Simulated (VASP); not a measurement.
# CdCo2Se3 (P6/mmm) in VASP: single point with PBE

Aim: the single point of CdCo2Se3 with PBE.

Program: VASP 6.6.1. These are calculated values, not measurements. Logs are shortened: lines on timing, memory, paths and dates and some standing lists are left out, and cuts for length are marked.

### Step 1. The cell of the first run

Symmetry: P6/mmm, No. 191, hexagonal system. The conventional cell has a = 6.806 Å, b = 6.806 Å, c = 2.924 Å, α = 90.00°, β = 90.00°, γ = 120.00°. Cd (site symmetry 6/mmm) has 2 Cd at 2.92 Å and 12 Se at 3.70 Å and 6 Co at 3.93 Å within 4.0 Å. Within 3.2 Å of Co (site symmetry -6m2) lie 6 Se at 2.45 Å and 2 Co at 2.92 Å. Se (site symmetry mmm) has 4 Co at 2.45 Å and 2 Se at 2.92 Å within 3.2 Å.

### Step 2. Single point, PBE

POSCAR

```
CdCo2Se3
1.0
    6.8063001243      0.0000000000      0.0000000000
   -3.4031500621      5.8944288134      0.0000000000
    0.0000000000      0.0000000000      2.9241657802
Cd Co Se
1 2 3
Direct
    0.0000000000      0.0000000000      0.5000000000
    0.6666666667      0.3333333333      0.5000000000
    0.3333333333      0.6666666667      0.5000000000
    0.0000000000      0.5000000000      0.0000000000
    0.5000000000      0.5000000000      0.0000000000
    0.5000000000      0.0000000000      0.0000000000
```

INCAR.step1

```
PREC = Accurate
ENCUT = 520
EDIFF = 1E-7
ISMEAR = 0
SIGMA = 0.1
LREAL = False
LASPH = True
NELM = 100
ALGO = Normal
ISIF = 2
LWAVE = False
LCHARG = True
LMAXMIX = 4
GGA = PE
NBANDS = 33
```

KPOINTS.step1

```
Automatic mesh
0
Gamma
  6 6 12
```

INCAR.step2

```
PREC = Accurate
ENCUT = 520
EDIFF = 1E-7
ISMEAR = -5
SIGMA = 0.1
LREAL = False
LASPH = True
NELM = 100
ALGO = Normal
ISIF = 2
LWAVE = False
LCHARG = False
LMAXMIX = 4
GGA = PE
LORBIT = 11
NBANDS = 33
NEDOS = 1001
ICHARG = 11
```

KPOINTS.step2

```
Automatic mesh
0
Gamma
  9 9 18
```

Potentials or basis: VASP PAW PBE potentials, release 64 (Cd, Co, Se).

The run is started by

```
cat potpaw_PBE.64/Cd/POTCAR potpaw_PBE.64/Co/POTCAR potpaw_PBE.64/Se/POTCAR > POTCAR
cp INCAR.step1 INCAR
cp KPOINTS.step1 KPOINTS
mpirun -np 1 vasp_std > vasp.out
cp INCAR.step2 INCAR
cp KPOINTS.step2 KPOINTS
mpirun -np 1 vasp_std > vasp.out
```

OUTCAR:

```text
PREC = Accurate
   ENCUT = 520
   EDIFF = 1E-7
   ISMEAR = -5
   LREAL = False
   LASPH = True
   NELM = 100
   ISIF = 2
   GGA = PE
   LORBIT = 11
   ICHARG = 11

 ion  position               nearest neighbor table
   1  0.000  0.000  0.500-
   2  0.667  0.333  0.500-   6 2.45   6 2.45   4 2.45   4 2.45   5 2.45   5 2.45
   3  0.333  0.667  0.500-   6 2.45   6 2.45   4 2.45   4 2.45   5 2.45   5 2.45
   4  0.000  0.500  0.000-   2 2.45   3 2.45   2 2.45   3 2.45
   5  0.500  0.500  0.000-   2 2.45   3 2.45   2 2.45   3 2.45
   6  0.500  0.000  0.000-   2 2.45   3 2.45   2 2.45   3 2.45

  LATTYP: Found a hexagonal cell.
 ALAT       =     6.8063001243
 C/A-ratio  =     0.4296263354

  Lattice vectors:

 A1 = (   6.8063001243,   0.0000000000,   0.0000000000)
 A2 = (  -3.4031500621,   5.8944288134,   0.0000000000)
 A3 = (   0.0000000000,   0.0000000000,   2.9241657802)

Analysis of symmetry for initial positions (statically):
=====================================================================
 Subroutine PRICEL returns:
 Original cell was already a primitive cell.

 Routine SETGRP: Setting up the symmetry group for a
 hexagonal supercell.

 Subroutine GETGRP returns: Found 24 space group operations
 (whereof 24 operations were pure point group operations)
 out of a pool of 24 trial point group operations.

The static configuration has the point symmetry D_6h.

Analysis of symmetry for dynamics (positions and initial velocities):
=====================================================================
 Subroutine PRICEL returns:
 Original cell was already a primitive cell.

 Routine SETGRP: Setting up the symmetry group for a
 hexagonal supercell.

 Subroutine GETGRP returns: Found 24 space group operations
 (whereof 24 operations were pure point group operations)
 out of a pool of 24 trial point group operations.

The dynamic configuration has the point symmetry D_6h.

 Subroutine INISYM returns: Found 24 space group operations
 (whereof 24 operations are pure point group operations),
 and found     1 'primitive' translations

----------------------------------------------------------------------------------------

                                     Primitive cell

  volume of cell :     117.3153

  direct lattice vectors                    reciprocal lattice vectors
     6.806300124  0.000000000  0.000000000     0.146922701  0.084825861  0.000000000
    -3.403150062  5.894428813  0.000000000     0.000000000  0.169651722  0.000000000
     0.000000000  0.000000000  2.924165780     0.000000000  0.000000000  0.341977875

  length of vectors
     6.806300124  6.806300124  2.924165780     0.169651722  0.169651722  0.341977875

  position of ions in fractional coordinates (direct lattice)
     0.000000000  0.000000000  0.500000000
     0.666666667  0.333333333  0.500000000
     0.333333333  0.666666667  0.500000000
     0.000000000  0.500000000  0.000000000
     0.500000000  0.500000000  0.000000000
     0.500000000  0.000000000  0.000000000

  ion indices of the primitive-cell ions
   primitive index   ion index
                 1           1
                 2           2
                 3           3
                 4           4
                 5           5
                 6           6

----------------------------------------------------------------------------------------

 KPOINTS: Automatic mesh

Automatic generation of k-mesh.
 Grid dimensions read from file:
 generate k-points for:    9    9   18

 Generating k-lattice:

  Cartesian coordinates                     Fractional coordinates (reciprocal lattice)
     0.016324745  0.009425096  0.000000000     0.111111111 -0.000000000  0.000000000
     0.000000000  0.018850191  0.000000000     0.000000000  0.111111111  0.000000000
     0.000000000  0.000000000  0.018998771     0.000000000  0.000000000  0.055555556

  Length of vectors
     0.018850191  0.018850191  0.018998771

  Shift w.r.t. Gamma in fractional coordinates (k-lattice)
     0.000000000  0.000000000  0.000000000

 TETIRR: Found   1476 inequivalent tetrahedra from     8748

 Subroutine IBZKPT returns following result:
 ===========================================

 Found    120 irreducible k-points:

 Following reciprocal coordinates:
            Coordinates               Weight
  0.000000  0.000000  0.000000      1.000000
  0.111111  0.000000  0.000000      6.000000
  0.222222  0.000000  0.000000      6.000000
  0.333333  0.000000  0.000000      6.000000
  0.444444  0.000000  0.000000      6.000000
  0.111111  0.111111  0.000000      6.000000
[... 16 lines left out ...]
  0.333333  0.222222  0.055556     24.000000
  0.333333  0.333333  0.055556      4.000000
 [... further k-points ...]
   k-points           NKPTS =    120   k-points in BZ     NKDIM =    120   number of bands    NBANDS=     33
   number of dos      NEDOS =   1001   number of ions     NIONS =      6
   total plane-waves  NPLWV =  69984
   dimension x,y,z NGX =    54 NGY =   54 NGZ =   24
   dimension x,y,z NGXF=   108 NGYF=  108 NGZF=   48
   ions per type =               1   2   3
   NGX,Y,Z   is equivalent  to a cutoff of  13.19, 13.19, 13.64 a.u.
   NGXF,Y,Z  is equivalent  to a cutoff of  26.38, 26.38, 27.29 a.u.
 SYSTEM =  unknown system
   PREC   = accura    normal or accurate (medium, high low for compatibility)
   ISTART =      0    job   : 0-new  1-cont  2-samecut
   ICHARG =     11    charge: 1-file 2-atom 10-const
   ISPIN  =      1    spin polarized calculation?
   LNONCOLLINEAR =      F non collinear calculations
   LSORBIT =      F    spin-orbit coupling
   LASPH  =      T    aspherical Exc in radial PAW
   ENCUT  =  520.0 eV  38.22 Ry    6.18 a.u.  12.66 12.66  5.44*2*pi/ulx,y,z
   NELM   =    100;   NELMIN=  2; NELMDL=  0     # of ELM steps
   EDIFF  = 0.1E-06   stopping-criterion for ELM
   LREAL  =      F    real-space projection
   EDIFFG = 0.1E-05   stopping-criterion for IOM
   NSW    =      0    number of steps for IOM
   IBRION =     -1    ionic relax: 0-MD 1-quasi-New 2-CG
   NFREE  =      0    steps in history (QN), initial steepest desc. (CG)
   ISIF   =      2    stress and relaxation
   ISYM   =      2    0-nonsym 1-usesym 2-fastsym
   POTIM  = 0.5000    time-step for ionic-motion
   TEBEG  =    0.0;   TEEND  =   0.0 temperature during run
   PSTRESS=    0.0 pullay stress
   NELECT =      48.0000    total number of electrons
   NUPDOWN=      -1.0000    fix difference up-down
   EMIN   =  10.00;   EMAX   =-10.00  energy-range for DOS
   EFERMI =   0.00;   METHOD = LEGACY
   ISMEAR =    -5;   SIGMA  =   0.10  broadening in eV -4-tet -1-fermi 0-gaus
   EFERMI_NEDOS =   21; number of points for ismear=-14 and -15
   IALGO  =     38    algorithm
   IMIX   =      4    mixing-type and parameters
     AMIX     =   0.40;   BMIX     =  1.00
     AMIX_MAG =   1.60;   BMIX_MAG =  1.00
  volume/ion in A,a.u.               =      19.55       131.95
  Fermi-wavevector in a.u.,A,eV,Ry     =   1.215356  2.296691 20.097044  1.477091
  Thomas-Fermi vector in A             =   2.350746
   LORBIT       =     11    0 simple, 1 ext, 2 COOP (PROOUT), +10 PAW based schemes
   GGA     = PE    functional components
   LHFCALC =     F    Hartree Fock is set to
   AEXX    =    0.0000 exact exchange contribution
   IVDW    =     0    specifies the selected vdW correction
   LEPSILON=     F    determine dielectric tensor
   LRPA    =     F    only Hartree local field effects (RPA)
 non-spin polarized calculation
 Fermi weights with tetrahedron method with Bloechl corrections
  energy-cutoff  :      520.00
  volume of cell :      117.32
 maximum number of plane-waves:      3189
 NGX is ok and might be reduce to    54

 number of electron      48.0000016 magnetization

 Free energy of the ion-electron system (eV)
  ---------------------------------------------------
  ext. energy  EPLUGINS =         0.00000000
  ---------------------------------------------------
  free energy    TOTEN  =       -24.37329617 eV

  energy without entropy =      -24.37329617  energy(sigma->0) =      -24.37329617

 E-fermi :   4.7996     XC(G=0): -10.4578

 val. band max:        4.8296159385   @ k =   0.4444   0.1111   0.5000
 cond. band min:       4.7653243035   @ k =   0.0000   0.0000   0.2778
 fundamental gap:     -0.0642916350
 Fermi energy:         4.7996247322

 k-point     1 :       0.0000    0.0000    0.0000
  band No.  band energies     occupation
      1     -10.4142      2.00000
      2      -9.1400      2.00000
      3      -9.1398      2.00000
      4      -4.0600      2.00000
      5      -3.3226      2.00000
      6      -3.3226      2.00000
[... 25 lines left out ...]
     32      10.4024      0.00000
     33      10.4025      0.00000

 k-point     2 :       0.1111    0.0000    0.0000
  band No.  band energies     occupation
      1     -10.3875      2.00000
      2      -9.1865      2.00000
      3      -9.1406      2.00000
      4      -4.0600      2.00000
      5      -3.3287      2.00000
      6      -3.3263      2.00000
[... 25 lines left out ...]
     32      10.5831      0.00000
     33      10.7268      0.00000
[... 754 lines left out ...]
     32      12.0914      0.00000
     33      13.1364      0.00000

 k-point    24 :       0.3333    0.3333    0.0556
  band No.  band energies     occupation
      1      -9.8209      2.00000
      2      -9.8207      2.00000
      3      -9.1182      2.00000
      4      -4.0214      2.00000
      5      -3.3619      2.00000
      6      -3.3619      2.00000
[... 25 lines left out ...]
     32      11.6503      0.00000
     33      12.7102      0.00000

 [... further k-points ...]

------------------------ aborting loop because EDIFF is reached ----------------------------------------

  FORCE on cell =-STRESS in cart. coord.  units (eV):
  Direction    XX          YY          ZZ          XY          YZ          ZX
  --------------------------------------------------------------------------------------
  -------------------------------------------------------------------------------------
  Total       -0.6642276     -0.6642276     -0.3453353     -0.0000000     -0.0000000      0.0000000
  in kB       -9.0713656     -9.0713656     -4.7162495     -0.0000000     -0.0000000      0.0000000
  external PRESSURE =      -7.6196602 kB  Pullay stress =       0.0000000 kB

 VOLUME and BASIS-vectors are now :
 -----------------------------------------------------------------------------
  energy-cutoff  :      520.00
  volume of cell :      117.32
      direct lattice vectors                 reciprocal lattice vectors
     6.806300124  0.000000000  0.000000000     0.146922701  0.084825861  0.000000000
    -3.403150062  5.894428813  0.000000000     0.000000000  0.169651722  0.000000000
     0.000000000  0.000000000  2.924165780     0.000000000  0.000000000  0.341977875

 POSITION                                       TOTAL-FORCE (eV/Angst)
 -----------------------------------------------------------------------------------
      0.00000      0.00000      1.46208         0.000000      0.000000      0.000000
      3.40315      1.96481      1.46208         0.000000     -0.000000      0.000000
     -0.00000      3.92962      1.46208        -0.000000      0.000000      0.000000
     -1.70158      2.94721      0.00000         0.000000      0.000000      0.000000
      1.70158      2.94721      0.00000         0.000000      0.000000      0.000000
      3.40315      0.00000      0.00000         0.000000      0.000000      0.000000
 -----------------------------------------------------------------------------------
    total drift:                                0.000000     -0.000000      0.000000

  FREE ENERGIE OF THE ION-ELECTRON SYSTEM (eV)
  ---------------------------------------------------
  free  energy   TOTEN  =       -24.3732961656 eV

  energy  without entropy=      -24.3732961656  energy(sigma->0) =      -24.37329617

 total charge

# of ion       s       p       d       tot
------------------------------------------
    1        0.592   0.118   9.525  10.235
    2        0.366   0.372   7.459   8.198
    3        0.366   0.372   7.459   8.198
    4        1.490   2.231   0.077   3.798
    5        1.490   2.231   0.077   3.798
    6        1.490   2.231   0.077   3.798
--------------------------------------------------
tot          5.795   7.555  24.674  38.024
```

It took 5.2 min on 1 thread of Intel Xeon 6975P-C (Granite Rapids), shared host; peak memory 0.56 GiB.

What came out:

- Valence electrons inside the program's atomic spheres: Cd 10.23; Co 8.20; Se 3.80

Levels at points of the mesh, in eV from the Fermi level:
```csv
k point,band 21,band 22,band 23,band 24,band 25,band 26,band 27,band 28
"(0.00, 0.00, 0.00)",-1.29,-1.06,-1.06,0.73,0.73,0.89,3.15,3.15
"(0.00, 0.00, 0.50)",-0.84,-0.55,-0.55,-0.07,0.19,1.02,1.58,1.60
```

Caveat: the run has no spin polarisation.
